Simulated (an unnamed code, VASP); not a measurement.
BH4Pt: VASP beside the unnamed code

INCAR

```
PREC = Accurate
ENCUT = 500
EDIFF = 1E-7
ISMEAR = 0
SIGMA = 0.1
LREAL = F
LASPH = T
NELM = 120
ALGO = Normal
ISIF = 3
LWAVE = F
LCHARG = F
GGA = PE
IBRION = 2
NSW = 100
EDIFFG = -0.01
GGA_COMPAT = F
NELMIN = 4
```

File KPOINTS:

```
regular mesh
0
Gamma
  12 12 12
```

File POSCAR:

```
BH4Pt
1.0
    0.0000000000      2.8436619838      2.8436619838
    2.8436619838      0.0000000000      2.8436619838
    2.8436619838      2.8436619838      0.0000000000
B H Pt
1 4 1
Direct
    0.5000000000      0.5000000000      0.5000000000
    0.3718608120      0.8844175640      0.3718608120
    0.3718608120      0.3718608120      0.3718608120
    0.8844175640      0.3718608120      0.3718608120
    0.3718608120      0.3718608120      0.8844175640
    0.7500000000      0.7500000000      0.7500000000
```

Input for the unnamed code:

```yaml
crystal:
  lattice:
    - [0.0, 2.8436619838, 2.8436619838]
    - [2.8436619838, 0.0, 2.8436619838]
    - [2.8436619838, 2.8436619838, 0.0]
  atoms:
    - { symbol: B, position: [0.5, 0.5, 0.5] }
    - { symbol: H, position: [0.371860812, 0.884417564, 0.371860812] }
    - { symbol: H, position: [0.371860812, 0.371860812, 0.371860812] }
    - { symbol: H, position: [0.884417564, 0.371860812, 0.371860812] }
    - { symbol: H, position: [0.371860812, 0.371860812, 0.884417564] }
    - { symbol: Pt, position: [0.75, 0.75, 0.75] }
basis:
  ecutwfc: 420
kpoints:
  mp_grid: { grid: [12, 12, 12] }
hamiltonian:
  xc: pbe
scf:
  occupations: { method: gaussian, width: 0.1 }
output:
  forces: true
  stress: true
  eigenvalues: true
  write_density: true
  write_potential: true
  elf: true
  volumetric_format: npy
relax:
  adjacent_minimum: "off"
  f_tol: 0.01
  max_steps: 80
  cell: { stress_tol: 0.05 }
```

Alike in both runs: task relaxation of cell and atoms; functional PBE; k mesh 12 × 12 × 12; occupations gaussian, width 0.1 eV; no spin polarisation.

|  | VASP | unnamed code |
| --- | --- | --- |
| version | VASP 6.6.1 | unnamed code |
| potentials or method | VASP PAW PBE potentials, release 64 (B, H, Pt) | scalar-relativistic, plane waves, PAW |
| plane-wave cutoff (eV) | 500 | 420 |
| valence electrons in the cell | 17 | 25 |

|  | VASP | unnamed code | unnamed code less VASP |
| --- | --- | --- | --- |
| gap on the k mesh at the Fermi level, each at its own relaxed structure (eV) | none | none | - |
| relaxed volume (Å³/atom) | 7.61 | 7.64 | +0.027 |
| relaxed length of the cell vector where the two differ most in proportion (Å) | 4.012 | 4.017 | +0.0047 |

A gap of «none» marks a metal or a gap that the smearing closes. VASP's potentials hold 17 valence electrons a cell and the unnamed code's 25, so a difference there can come from the potentials and not from the codes.

Spin-orbit coupling is off throughout.

Cost of the runs:

- unnamed code: 20 s of wall time on 1 thread of an Arm Neoverse V2, started by `dft run input.yaml --threads 1 --pin off --max-ram 2560MiB --backend cpu --events-out ev --progress --plain --runs-dir out`.

Each time is that of a single run on a shared host, so it is rough. The unnamed code's time covers its whole relaxation, of 3 steps. The unnamed code was a development build.
